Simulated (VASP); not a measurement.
# Pr4O: elastic constants with PBE

The system is Pr4O.

```
CELL_PARAMETERS angstrom
5.18333 0.00000 0.00000
0.00000 5.18333 0.00000
0.00000 0.00000 5.18333
ATOMIC_POSITIONS crystal
Pr 0.00000 0.50000 0.50000
Pr 0.50000 0.50000 0.00000
Pr 0.50000 0.00000 0.50000
Pr 0.00000 0.00000 0.00000
O 0.50000 0.50000 0.50000
```

```yaml
Program: VASP 6.6.1
Task: elastic constants
Functional: PBE
Potentials_or_basis: VASP PAW PBE potentials, release 64 (Pr_3, O), 4f in core
Cutoff: 600 eV
k_mesh: 8 × 8 × 8
Occupations: fermi-dirac, width 0.15 eV
Spin: no spin polarisation
Dipole_correction: no
Ions_in_elastic_constants: relaxed
Further_INCAR_settings: ALGO = Normal; EDIFF = 1e-08; NBANDS = 33; IBRION = 6; POTIM = 0.015; NSW = 1; ISIF = 3
```

- Elastic constants C11, C12, C44: 70, 42, 35 GPa
- Voigt bulk modulus: 51 GPa
- Highest phonon frequency at Γ, LO-TO splitting left out: 247 cm⁻¹

Phonon frequencies in cm⁻¹ (negative: imaginary):
```tsv
q point	frequencies
(0.000, 0.000, 0.000)	0 0 0 93 93 93 102 102 102 112 112 112 247 247 247
```

Elastic tensor in Voigt notation (GPa, in the Cartesian axes of the cell as first typed):
```
70 42 42  0  0  0
42 70 42  0  0  0
42 42 70  0  0  0
 0  0  0 35  0  0
 0  0  0  0 35  0
 0  0  0  0  0 35
```

Clamped-ion elastic tensor (GPa):
```
70 42 42  0  0  0
42 70 42  0  0  0
42 42 70  0  0  0
 0  0  0 35  0  0
 0  0  0  0 35  0
 0  0  0  0  0 35
```

Run time: 21 min on 4 MPI ranks on Intel(R) Xeon(R) 6975P-C (Granite Rapids), on a shared host, peak memory 1.3 GiB a rank.

Caveat: spin-orbit coupling is left out, which moves the levels of the heavy elements; the 4f electrons are frozen in the core, so they carry no moment and show no levels; the run has no spin polarisation. Spin polarisation is off, so any magnetic state and its effect on volume and gap are missing.
